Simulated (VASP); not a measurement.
# Si28C27 (a cell with a defect) in VASP: single point with PBE

Aim: the single point of Si28C27 (a cell with a defect) with PBE.

Everything below comes from runs of VASP 6.6.1. Logs are shortened: lines on timing, memory, paths and dates and some standing lists are left out, and cuts for length are marked.

## Step 1: The cell of the first run

The cell holds a defect, 55 atoms: a = 8.186 Å, b = 8.186 Å, c = 10.129 Å, α = 90.00°, β = 90.00°, γ = 120.00°.

## Step 2: Single point, PBE (atoms taken out, then relaxed in part)

The input, INCAR:

```
SYSTEM = Si28C27
ALGO = Normal
EDIFF = 1E-6
ENCUT = 520
GGA = PE
ISIF = 2
ISMEAR = 0
LASPH = .TRUE.
LCHARG = .FALSE.
LREAL = Auto
LWAVE = .FALSE.
NBANDS = 143
NELM = 80
PREC = Accurate
SIGMA = 0.01
```

The input, KPOINTS:

```
k-points
0
G
  2 2 2
  0 0 0
```

The input, POSCAR:

```
Si28C27
1.0
    6.1882403618     -5.3591733581      0.0000000000
    1.5470600905      8.0387600371      0.0000000000
    0.0000000000      0.0000000000     10.1293392017
Si C
28 27
Direct
    0.1857716293      0.2590698030      0.9334761730
    0.9018787672      0.3859395524      0.9410559900
    0.6156095069      0.5257076346      0.9358713093
    0.3350658645      0.6742401344      0.9409412082
    0.0477005749      0.8138484608      0.9370192516
    0.7644393192      0.9572013111      0.9354728649
    0.4745473484      0.0983335681      0.9375689030
    0.9541725906      0.1884512396      0.4395880582
    0.6679766507      0.3313038230      0.4358575816
    0.3818890943      0.4739239895      0.4397224392
    0.0958632423      0.6156356376      0.4436204266
    0.8098233793      0.7596015869      0.4361323997
    0.5250992735      0.9033548043      0.4381317975
    0.2389704085      0.0447784592      0.4339261685
    0.0249791117      0.0018845934      0.6801364317
    0.7186705710      0.1411383823      0.6878816541
    0.4106430916      0.2592720690      0.6800488932
    0.1455774517      0.4256784265      0.7069499609
    0.8500121988      0.5641979442      0.6877425835
    0.5769837145      0.7142619419      0.6873791856
    0.2863211693      0.8523379476      0.6886207209
    0.0018419454      0.0042904576      0.1857349158
    0.7143911123      0.1440688805      0.1878496145
    0.4262497693      0.2872834171      0.1856357303
    0.1424303907      0.4326020854      0.1918420014
    0.8571232123      0.5734377488      0.1881857803
    0.5719427755      0.7161444779      0.1876116150
    0.2853799947      0.8578005840      0.1889352846
    0.9025229010      0.3795945371      0.7533753002
    0.6052561894      0.5113526276      0.7480950269
    0.3402786453      0.6699956116      0.7532330493
    0.0460509905      0.8005045016      0.7498175521
    0.7783067331      0.9576660877      0.7475814481
    0.4787156845      0.0885320508      0.7503053546
    0.9532058699      0.1928456071      0.2510435356
    0.6659900500      0.3344200859      0.2474835354
    0.3806318049      0.4779516966      0.2509526376
    0.0946127630      0.6206991757      0.2550446616
    0.8101856819      0.7641410359      0.2480088771
    0.5240652704      0.9059883099      0.2501750986
    0.2383848638      0.0485736937      0.2471592503
    0.1454054730      0.4213441709      0.5112333212
    0.8560783731      0.5681580950      0.5008908291
    0.5729713117      0.7128946181      0.5003682073
    0.2869613202      0.8552759309      0.5013613366
    1.0011436065     -0.0043442731      0.4952375024
    0.7159715560      0.1416206005      0.5004027728
    0.4302864490      0.2817952823      0.4950876082
    0.1405315892      0.4411142646      0.0079046661
    0.8550843865      0.5768405625      0.0005483895
    0.5724960349      0.7189147198     -0.0000299344
    0.2848909598      0.8618355827      0.0016832661
    1.0030334015      0.0091827145     -0.0042252121
    0.7131792204      0.1456231661      0.0007304114
    0.4236163730      0.2896300747     -0.0042234202
```

Potentials or basis: VASP PAW PBE potentials, release 64 (Si, C).

On the command line:

```
> cat potpaw_PBE.64/Si/POTCAR potpaw_PBE.64/C/POTCAR > POTCAR
> mpirun -np 1 vasp_std > vasp.out
```

OUTCAR:

```text
SYSTEM = Si28C27
   EDIFF = 1E-6
   ENCUT = 520
   GGA = PE
   ISIF = 2
   ISMEAR = 0
   LASPH = .TRUE.
   LREAL = Auto
   NELM = 80
   PREC = Accurate

 ion  position               nearest neighbor table
   1  0.186  0.259  0.933-  49 1.87  53 1.94  55 1.94  18 2.77   4 2.98   2 2.98   3 3.08   6 3.08
                            25 3.08
   2  0.902  0.386  0.941-  50 1.88  54 1.89  49 1.90  29 1.90   1 2.98  18 3.01  26 3.05   3 3.08
                            23 3.08  19 3.08   5 3.08   7 3.09   6 3.10  25 3.12   4 3.13  16 3.14
   3  0.616  0.526  0.936-  55 1.88  51 1.90  50 1.90  30 1.90  20 3.05   1 3.08   2 3.08  19 3.08
                             7 3.09   4 3.09  24 3.10  27 3.10   6 3.11   5 3.12  26 3.13
   4  0.335  0.674  0.941-  52 1.88  51 1.89  49 1.90  31 1.90   1 2.98  18 3.00  28 3.06   7 3.06
                            21 3.07  27 3.08   5 3.09   3 3.09   6 3.10  25 3.12   2 3.13
   5  0.048  0.814  0.937-  52 1.89  50 1.90  32 1.90  53 1.91  15 3.08   6 3.08   7 3.08  22 3.08
                             2 3.08   4 3.09  21 3.10  26 3.12  28 3.12   3 3.12  19 3.14
   6  0.764  0.957  0.935-  53 1.88  33 1.91  51 1.91  54 1.91  16 3.04   5 3.08   1 3.08  20 3.09
                             4 3.10  22 3.10   2 3.10   3 3.11  23 3.11   7 3.12  27 3.13
   7  0.475  0.098  0.938-  52 1.89  34 1.90  54 1.90  55 1.90   4 3.06  24 3.08   5 3.08  17 3.08
                             3 3.09   2 3.09  21 3.11  23 3.11   6 3.12  28 3.12  16 3.13
   8  0.954  0.188  0.440-  46 1.89  47 1.89  42 1.90  35 1.91  16 3.07  15 3.08  11 3.09  10 3.09
                            14 3.09  12 3.09  13 3.10  25 3.10   9 3.10  22 3.10  23 3.13
   9  0.668  0.331  0.436-  48 1.88  43 1.89  47 1.90  36 1.91  23 3.06  19 3.09  11 3.09  13 3.09
                            26 3.09  12 3.09  10 3.10   8 3.10  14 3.10  17 3.11  24 3.12  16 3.12
  10  0.382  0.474  0.440-  48 1.89  44 1.90  42 1.90  37 1.91  17 3.08   8 3.09  11 3.09  12 3.09
                            20 3.09   9 3.10  25 3.10  14 3.10  13 3.10  24 3.11  27 3.13
  11  0.096  0.616  0.444-  45 1.89  43 1.89  38 1.91  42 1.95  21 3.05  25 3.08  19 3.08   8 3.09
                             9 3.09  10 3.09  14 3.10  13 3.10  12 3.10
  12  0.810  0.760  0.436-  46 1.88  44 1.89  43 1.90  39 1.91  26 3.06  20 3.09  10 3.09  13 3.09
                            27 3.09   9 3.09   8 3.09  14 3.10  11 3.10  15 3.11  19 3.11  22 3.13
  13  0.525  0.903  0.438-  44 1.90  47 1.90  45 1.90  40 1.90  27 3.09  14 3.09   9 3.09  12 3.09
                             8 3.10  20 3.10  10 3.10  16 3.10  21 3.10  11 3.10  28 3.10  23 3.11
  14  0.239  0.045  0.434-  46 1.89  48 1.89  41 1.89  45 1.91  15 2.97  17 2.97  28 3.04  13 3.09
                            22 3.09   8 3.09  24 3.09  12 3.10   9 3.10  10 3.10  11 3.10  21 3.15
  15  0.025  0.002  0.680-  32 1.88  46 1.88  33 1.99  17 2.78  21 2.95  14 2.97   5 3.08   8 3.08
                            12 3.11  18 3.11  19 3.12
  16  0.719  0.141  0.688-  29 1.89  33 1.90  34 1.90  47 1.90   6 3.04  19 3.07   8 3.07  20 3.08
                            18 3.09  13 3.10  17 3.12  21 3.12   9 3.12   7 3.13   2 3.14
  17  0.411  0.259  0.680-  48 1.88  34 1.88  30 2.00  15 2.78  21 2.96  14 2.97  10 3.08   7 3.08
                            18 3.10   9 3.11  16 3.12
  18  0.146  0.426  0.707-  29 1.89  31 1.89  42 1.98   1 2.77   4 3.00   2 3.01  16 3.09  21 3.09
                            17 3.10  15 3.11  20 3.12
  19  0.850  0.564  0.688-  29 1.89  43 1.89  32 1.90  30 1.93  20 3.04  16 3.07   3 3.08  11 3.08
                             2 3.08   9 3.09  12 3.11  15 3.12   5 3.14  21 3.15
  20  0.577  0.714  0.687-  30 1.89  44 1.89  31 1.90  33 1.94  19 3.04   3 3.05  16 3.08  12 3.09
                            10 3.09   6 3.09  13 3.10  21 3.10  18 3.12
  21  0.286  0.852  0.689-  31 1.87  34 1.89  45 1.90  32 1.90  15 2.95  17 2.96  11 3.05   4 3.07
                            18 3.09  13 3.10  20 3.10   5 3.10   7 3.11  16 3.12  19 3.15  14 3.15
  22  0.002  0.004  0.186-  41 1.89  35 1.90  39 1.91  53 1.92  24 3.06   5 3.08  23 3.09  14 3.09
                            25 3.10   6 3.10  28 3.10   8 3.10  27 3.11  26 3.11  12 3.13
  23  0.714  0.144  0.188-  36 1.89  40 1.89  54 1.90  35 1.90   9 3.06   2 3.08  22 3.09  27 3.09
                            25 3.10  28 3.10  26 3.10  13 3.11   6 3.11   7 3.11  24 3.12   8 3.13
  24  0.426  0.287  0.186-  41 1.89  37 1.90  36 1.91  55 1.92  22 3.06   7 3.08  27 3.09  14 3.09
                            25 3.10   3 3.10  28 3.10  10 3.11  26 3.11  23 3.12   9 3.12
  25  0.142  0.433  0.192-  49 1.86  38 1.88  35 1.89  37 1.89  28 3.07  11 3.08  26 3.08   1 3.08
                            24 3.10  23 3.10  22 3.10   8 3.10  27 3.10  10 3.10   2 3.12   4 3.12
  26  0.857  0.573  0.188-  39 1.88  36 1.89  50 1.90  38 1.91   2 3.05  12 3.06  25 3.08  27 3.09
                            28 3.09   9 3.09  23 3.10  22 3.11  24 3.11   5 3.12   3 3.13
  27  0.572  0.716  0.188-  39 1.89  40 1.89  37 1.90  51 1.90   4 3.08  13 3.09  26 3.09  23 3.09
                            24 3.09  12 3.09  28 3.09  25 3.10   3 3.10  22 3.11  10 3.13   6 3.13
  28  0.285  0.858  0.189-  41 1.88  40 1.89  52 1.90  38 1.90  14 3.04   4 3.06  25 3.07  26 3.09
                            27 3.09  23 3.10  22 3.10  13 3.10  24 3.10   7 3.12   5 3.12
  29  0.903  0.380  0.753-  19 1.89  18 1.89  16 1.89   2 1.90
[... 24 lines left out ...]
  54  0.713  0.146  0.001-   2 1.89  23 1.90   7 1.90   6 1.91
  55  0.424  0.290  0.996-   3 1.88   7 1.90  24 1.92   1 1.94

  LATTYP: Found a hexagonal cell.
 ALAT       =     8.1862725252
 C/A-ratio  =     1.2373567054

  Lattice vectors:

 A1 = (   6.1882403618,  -5.3591733581,   0.0000000000)
[... 201 lines left out ...]
   number of dos      NEDOS =    301   number of ions     NIONS =     55
   total plane-waves  NPLWV = 327680
   dimension x,y,z NGX =    64 NGY =   64 NGZ =   80
   dimension x,y,z NGXF=   128 NGYF=  128 NGZF=  160
   ions per type =              28  27
   NGX,Y,Z   is equivalent  to a cutoff of  13.00, 13.00, 13.13 a.u.
   NGXF,Y,Z  is equivalent  to a cutoff of  25.99, 25.99, 26.26 a.u.
 SYSTEM =  Si28C27
   PREC   = accura    normal or accurate (medium, high low for compatibility)
   ISTART =      0    job   : 0-new  1-cont  2-samecut
   ICHARG =      2    charge: 1-file 2-atom 10-const
   ISPIN  =      1    spin polarized calculation?
   LNONCOLLINEAR =      F non collinear calculations
   LSORBIT =      F    spin-orbit coupling
   LASPH  =      T    aspherical Exc in radial PAW
   ENCUT  =  520.0 eV  38.22 Ry    6.18 a.u.  15.22 15.22 18.83*2*pi/ulx,y,z
   NELM   =     80;   NELMIN=  2; NELMDL= -5     # of ELM steps
   EDIFF  = 0.1E-05   stopping-criterion for ELM
   LREAL  =      T    real-space projection
   EDIFFG = 0.1E-04   stopping-criterion for IOM
   NSW    =      0    number of steps for IOM
   IBRION =     -1    ionic relax: 0-MD 1-quasi-New 2-CG
   NFREE  =      0    steps in history (QN), initial steepest desc. (CG)
   ISIF   =      2    stress and relaxation
   ISYM   =      2    0-nonsym 1-usesym 2-fastsym
   POTIM  = 0.5000    time-step for ionic-motion
   TEBEG  =    0.0;   TEEND  =   0.0 temperature during run
   PSTRESS=    0.0 pullay stress
   NELECT =     220.0000    total number of electrons
   NUPDOWN=      -1.0000    fix difference up-down
   EMIN   =  10.00;   EMAX   =-10.00  energy-range for DOS
   EFERMI =   0.00;   METHOD = LEGACY
   ISMEAR =     0;   SIGMA  =   0.01  broadening in eV -4-tet -1-fermi 0-gaus
   EFERMI_NEDOS =   21; number of points for ismear=-14 and -15
   IALGO  =     38    algorithm
   IMIX   =      4    mixing-type and parameters
     AMIX     =   0.40;   BMIX     =  1.00
     AMIX_MAG =   1.60;   BMIX_MAG =  1.00
  volume/ion in A,a.u.               =      10.69        72.13
  Fermi-wavevector in a.u.,A,eV,Ry     =   1.179744  2.229392 18.936524  1.391795
  Thomas-Fermi vector in A             =   2.316049
   LORBIT       =      0    0 simple, 1 ext, 2 COOP (PROOUT), +10 PAW based schemes
   GGA     = PE    functional components
   LHFCALC =     F    Hartree Fock is set to
   AEXX    =    0.0000 exact exchange contribution
   IVDW    =     0    specifies the selected vdW correction
   LEPSILON=     F    determine dielectric tensor
   LRPA    =     F    only Hartree local field effects (RPA)
 non-spin polarized calculation
 Gauss-broadening in eV      SIGMA  =   0.01
  energy-cutoff  :      520.00
  volume of cell :      587.87
 maximum number of plane-waves:     15856
 NGX is ok and might be reduce to    64

 number of electron     220.0000001 magnetization

 Free energy of the ion-electron system (eV)
  ---------------------------------------------------
  ext. energy  EPLUGINS =         0.00000000
  ---------------------------------------------------
  free energy    TOTEN  =      -408.06422936 eV

  energy without entropy =     -408.06422936  energy(sigma->0) =     -408.06422936

 E-fermi :   9.0677     XC(G=0): -11.2410

 val. band max:        9.0179841790   @ k =   0.0000   0.0000   0.5000
 cond. band min:       9.8294432266   @ k =   0.0000   0.5000   0.0000
 fundamental gap:      0.8114590476
 Fermi energy:         9.0676546325

 k-point     1 :       0.0000    0.0000    0.0000
  band No.  band energies     occupation
      1      -7.3968      2.00000
      2      -6.2898      2.00000
      3      -6.1525      2.00000
      4      -5.1747      2.00000
      5      -5.1400      2.00000
      6      -5.1285      2.00000
[... 989 lines left out ...]
    121      11.7358      0.00000
    122      11.7868      0.00000
 [bands above 122 left out]

------------------------ aborting loop because EDIFF is reached ----------------------------------------

  FORCE on cell =-STRESS in cart. coord.  units (eV):
  Direction    XX          YY          ZZ          XY          YZ          ZX
  --------------------------------------------------------------------------------------
  -------------------------------------------------------------------------------------
  Total      -11.9704412      4.7560564     -1.0556084     -0.1132179     10.3847909      0.0969704
  in kB      -32.6239541     12.9620425     -2.8769298     -0.3085613     28.3024606      0.2642807
  external PRESSURE =      -7.5129471 kB  Pullay stress =       0.0000000 kB

 VOLUME and BASIS-vectors are now :
 -----------------------------------------------------------------------------
  energy-cutoff  :      520.00
  volume of cell :      587.87
      direct lattice vectors                 reciprocal lattice vectors
     6.188240362 -5.359173358  0.000000000     0.138511565 -0.026656563  0.000000000
     1.547060091  8.038760037  0.000000000     0.092341043  0.106626252  0.000000000
     0.000000000  0.000000000 10.129339202     0.000000000  0.000000000  0.098723123

 POSITION                                       TOTAL-FORCE (eV/Angst)
 -----------------------------------------------------------------------------------
      1.55040      1.08702      9.45550        -0.005399     -0.001947      0.009199
      6.17811     -1.73085      9.53228         0.005259     -0.008664      0.002249
      4.62284      0.92688      9.47976         0.009290     -0.003707      0.011823
      3.11656      3.62438      9.53111        -0.010318     -0.009602      0.010277
      1.55426      6.28670      9.49139        -0.000615     -0.001793      0.014488
      6.21138      3.59795      9.47572        -0.004160      0.001704      0.008014
[... 47 lines left out ...]
      4.63861     -2.65142      0.00740         0.001227      0.003115     -0.007483
      3.06952      0.05803     10.08656        -0.005546      0.000785     -0.026284
 -----------------------------------------------------------------------------------
    total drift:                                0.049642     -0.011969     -0.034696

  FREE ENERGIE OF THE ION-ELECTRON SYSTEM (eV)
  ---------------------------------------------------
  free  energy   TOTEN  =      -408.0642293602 eV

  energy  without entropy=     -408.0642293602  energy(sigma->0) =     -408.06422936
```

It took 36 min on 1 thread of Oxide Virtual Turin-like, shared host; peak memory 0.85 GiB.

What came out:

* Free energy: -408.0642 eV
* Pressure: -0.8 GPa
* Largest force: 0.035 eV/Å
* Band gap on the k mesh: 0.81 eV

Forces on the atoms (eV/Å):
```
Si  -0.005 -0.002  0.009
Si   0.005 -0.009  0.002
Si   0.009 -0.004  0.012
Si  -0.010 -0.010  0.010
Si  -0.001 -0.002  0.014
Si  -0.004  0.002  0.008
Si  -0.003  0.004  0.011
Si  -0.008 -0.022  0.014
Si   0.006  0.000  0.004
Si  -0.001 -0.013  0.010
Si  -0.001 -0.021  0.011
Si  -0.002 -0.001  0.009
Si  -0.002  0.001  0.002
Si  -0.014  0.010  0.011
Si  -0.002 -0.003 -0.013
Si   0.001 -0.002  0.003
Si  -0.009  0.002  0.009
Si  -0.007 -0.003  0.019
Si  -0.006 -0.004  0.007
Si  -0.001  0.005 -0.002
Si  -0.004  0.019 -0.011
Si  -0.001 -0.005  0.002
Si   0.001 -0.001 -0.003
Si   0.001 -0.002  0.009
Si   0.000  0.001  0.015
Si   0.001 -0.003 -0.001
Si  -0.004  0.000 -0.005
Si  -0.002  0.002 -0.005
C   -0.013  0.006 -0.016
C    0.004 -0.002 -0.005
C    0.013 -0.008 -0.016
C   -0.002 -0.024 -0.001
C    0.013 -0.010 -0.001
C    0.030 -0.018 -0.002
C    0.004 -0.005 -0.015
C    0.001  0.002 -0.001
C   -0.003  0.002 -0.018
C   -0.003  0.010 -0.007
C    0.010  0.002  0.007
C   -0.001 -0.001  0.003
C   -0.007  0.000  0.003
C    0.002  0.026 -0.014
C   -0.011  0.009 -0.003
C    0.005  0.010  0.002
C    0.003 -0.005 -0.003
C    0.014  0.027 -0.010
C    0.006 -0.004 -0.002
C   -0.004  0.016 -0.007
C    0.001  0.004  0.001
C    0.001  0.010  0.001
C    0.008 -0.003 -0.001
C   -0.004  0.015 -0.004
C    0.001 -0.003 -0.014
C    0.001  0.003 -0.007
C   -0.006  0.001 -0.026
```

Levels at points of the mesh, in eV from the valence-band top:
```tsv
k point	band 106	band 107	band 108	band 109	band 110	band 111	band 112	band 113	band 114	band 115
(0.00, 0.00, 0.00)	-1.75	-1.44	-1.32	-1.27	-0.03	1.05	1.23	2.28	2.44	2.46
(0.50, 0.00, 0.00)	-1.90	-1.80	-1.56	-1.51	-0.10	0.98	1.11	1.30	1.37	2.28
(0.00, 0.50, 0.00)	-1.84	-1.80	-1.60	-1.53	-0.09	0.81	1.24	1.30	1.33	2.32
(0.50, 0.50, 0.00)	-1.83	-1.79	-1.61	-1.54	-0.23	0.98	1.22	1.31	1.36	2.29
(0.00, 0.00, 0.50)	-1.67	-1.64	-1.32	-1.31	0.00	1.16	1.27	2.61	2.79	2.84
(0.50, 0.00, 0.50)	-1.98	-1.88	-1.83	-1.80	-0.08	1.04	1.06	1.64	1.67	2.31
(0.00, 0.50, 0.50)	-1.97	-1.89	-1.84	-1.78	-0.14	0.93	1.29	1.59	1.62	2.39
(0.50, 0.50, 0.50)	-1.99	-1.89	-1.84	-1.81	-0.20	0.98	1.26	1.63	1.65	2.37
```

Caveat: the k points lie up to 0.44 Å⁻¹ apart; the cell differs from its parent crystal (atoms taken out, then relaxed in part).
